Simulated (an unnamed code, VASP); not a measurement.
Two plane-wave programs on InP

```xyz
2
Lattice="0.0000 2.9800 2.9800 2.9800 0.0000 2.9800 2.9800 2.9800 0.0000" Properties=species:S:1:pos:R:3 pbc="T T T"
In    0.0000    0.0000    0.0000
P     1.4900    1.4900    1.4900
```

Alike in both runs: task single point; functional HSE06; k mesh 6 × 6 × 6; occupations fermi-dirac, width 0.02 eV; no spin polarisation.

```csv
,VASP,unnamed code
version,VASP 6.6.1,unnamed-code development build
potentials or method,"VASP PAW PBE potentials, release 64 (In_d, P), cutoff 400 eV","plane waves, PAW datasets (generated soft set 1)"
valence electrons in the cell,18,18
```

```tsv
	VASP	unnamed code	unnamed code less VASP
gap on the k mesh at the Fermi level (eV)	1.19	1.19	0.000
```

The functional is the same, so the differences come from potentials, cutoffs and numerics. The unnamed code's warnings: stress exchange threshold loose, stress scf threshold loose.

Launch command: `mpirun -np 1 vasp_std > vasp.out`.
